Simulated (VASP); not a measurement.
Input of a VASP 6.6.1 run:

Contents of INCAR:

```
SYSTEM = MgC3
  PREC = Accurate
  ENCUT = 600
  EDIFF = 1E-6
  ISMEAR = 0
  SIGMA = 0.1
  LREAL = .FALSE.
  LASPH = .TRUE.
  NELM = 80
  ALGO = Normal
  ISIF = 3
  LWAVE = .FALSE.
  LCHARG = .FALSE.
  GGA = PE
  IBRION = 2
  NSW = 90
  EDIFFG = -0.04
```

KPOINTS

```
regular mesh
0
G
  6 6 6
  0 0 0
```

POSCAR

```
MgC3
1.0
    3.4320114133      0.0000000000      0.0000000000
    0.0000000000      3.4320114133      0.0000000000
    0.0000000000      0.0000000000      3.4320114133
Mg C
1 3
Direct
    0.0000000000      0.0000000000      0.0000000000
    0.0000000000      0.5000000000      0.5000000000
    0.5000000000      0.0000000000      0.5000000000
    0.5000000000      0.5000000000      0.0000000000
```

Potentials or basis: VASP PAW PBE potentials, release 64 (Mg, C).

The run is started by

```bash
$ cat potpaw_PBE.64/Mg/POTCAR potpaw_PBE.64/C/POTCAR > POTCAR
$ mpirun -np 1 vasp_std > vasp.out
```

(1) Estimate the band gap on the k mesh.

(2) Predict the relaxed volume.

(3) Predict the relaxed cell.

Answers

(1) zero (bands 7 and 8 overlap by 2.61 eV).

(2) 8.69 Å³/atom.

(3) a = 3.263 Å, b = 3.263 Å, c = 3.263 Å, α = 90.00°, β = 90.00°, γ = 90.00°.

The PBE cell relaxation behind this (4 atoms in its input) took 21 s on one MPI rank of Intel Xeon Platinum 8259CL (Skylake/Cascade Lake). The host was shared, so the time is rough.
